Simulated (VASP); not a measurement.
Input of a VASP 6.6.1 run:

File INCAR:

```
  PREC = Accurate
  ENCUT = 500
  EDIFF = 1E-6
  ISMEAR = 0
  SIGMA = 0.2
  LREAL = False
  LASPH = True
  NELM = 120
  ALGO = Normal
  ISIF = 2
  LWAVE = False
  LCHARG = True
  GGA = PE
  LELF = True
  LVHAR = True
  NBANDS = 14
  GGA_COMPAT = False
```

KPOINTS

```
regular mesh
0
Gamma
  8 8 8
```

POSCAR

```
NaI
1.0
    0.0000000000      3.2364000000      3.2364000000
    3.2364000000      0.0000000000      3.2364000000
    3.2364000000      3.2364000000      0.0000000000
Na I
1 1
Direct
    0.0000000000      0.0000000000      0.0000000000
    0.5000000000      0.5000000000      0.5000000000
```

Potentials or basis: VASP PAW PBE potentials, release 64 (Na_pv, I).

Run with:

```console
$ cat potpaw_PBE.64/Na_pv/POTCAR potpaw_PBE.64/I/POTCAR > POTCAR
$ mpirun -np 1 vasp_std > vasp.out
```

Task: Estimate the band gap on the k mesh.

Result: 3.64 eV.

Task: Predict the pressure.

Result: 0.4 GPa.

Caveat: spin-orbit coupling is left out, which moves the levels of the heavy elements. A hybrid or GW would open this gap; PBE tends to underestimate it.

Cost: the PBE single point behind this (2 atoms in its input) took 28 s on one MPI rank of Intel Xeon Platinum 8259CL (Skylake/Cascade Lake). The host was shared with other jobs.
